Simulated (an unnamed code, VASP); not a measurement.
# Two plane-wave programs on BN

```
B N
1.0
     2.49824    0.00000    0.00000
    -1.24912    2.16354    0.00000
     0.00000    0.00000    6.63570
B N
2 2
Direct
  0.33333 0.66667 0.25000
  0.66667 0.33333 0.75000
  0.33333 0.66667 0.75000
  0.66667 0.33333 0.25000
```

Alike in both runs: task relaxation of the atoms; functional LDA; k mesh 12 × 12 × 4; no spin polarisation.

|  | VASP | unnamed code |
| --- | --- | --- |
| version | VASP 6.6.1 | unnamed code |
| potentials or method | VASP PAW LDA potentials, release 64 (B, N) | scalar-relativistic, plane waves, PAW |
| plane-wave cutoff (eV) | 520 | 420 |
| occupations | gaussian, width 0.01 eV | fixed |
| valence electrons in the cell | 16 | 16 |

The unnamed code gave:

- gap on the k mesh at the Fermi level, each at its own relaxed structure (eV): 4.10

Q: Estimate VASP's values.

A: gap on the k mesh at the Fermi level, each at its own relaxed structure (eV): 4.09.

LDA's correlation is that of Perdew and Zunger in VASP and of Perdew and Wang (1992) in the unnamed code. The unnamed code's warnings: stress scf threshold loose.

Noted on VASP's run: the relaxation stopped at its first step, so nothing moved.

How long it took:

- unnamed code: 0.76 s of wall time on 2 threads of an Intel Xeon at 2.3 GHz, started by `dft run input.yaml --threads 2 --pin off --max-ram 6144MiB --backend cpu --events-out ev --progress --plain --runs-dir out`.

Each time is that of a single run on a shared host, so it is rough. The unnamed code's time covers its whole relaxation. The unnamed code was a development build.
